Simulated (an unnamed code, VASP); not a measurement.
## One calculation of AlCo3, two programs

```
CELL_PARAMETERS angstrom
3.57605 0.00000 0.00000
0.00000 3.57605 0.00000
0.00000 0.00000 3.57605
ATOMIC_POSITIONS crystal
Al 0.00000 0.00000 0.00000
Co 0.50000 0.50000 0.00000
Co 0.50000 0.00000 0.50000
Co 0.00000 0.50000 0.50000
```

Alike in both runs: task single point; functional r2SCAN; k mesh 12 × 12 × 12; occupations gaussian, width 0.1 eV; collinear spin.

```csv
,VASP,unnamed code
version,VASP 6.6.1,unnamed code
potentials or method,"VASP PAW PBE potentials, release 64 (Al, Co), cutoff 520 eV","scalar-relativistic, plane waves, PAW"
valence electrons in the cell,30,54
```

The unnamed code gave:

* gap on the k mesh at the Fermi level (eV): none
* pressure (GPa): 1.4
* net moment per atom (μB): 1.14
* size of the moment on the site where the two differ most (μB): 0.06

Estimate VASP's values.

gap on the k mesh at the Fermi level (eV): none; pressure (GPa): 1.2; net moment per atom (μB): 1.13; size of the moment on the site where the two differ most (μB): 0.04.

VASP's potentials were made for PBE, not for r2SCAN. Site moments also hang on the region over which each program counts them. A gap of «none» marks a metal or a gap that the smearing closes. VASP's potentials hold 30 valence electrons a cell and the unnamed code's 54, so a difference there can come from the potentials and not from the codes. The unnamed code's warnings: stability check not made.
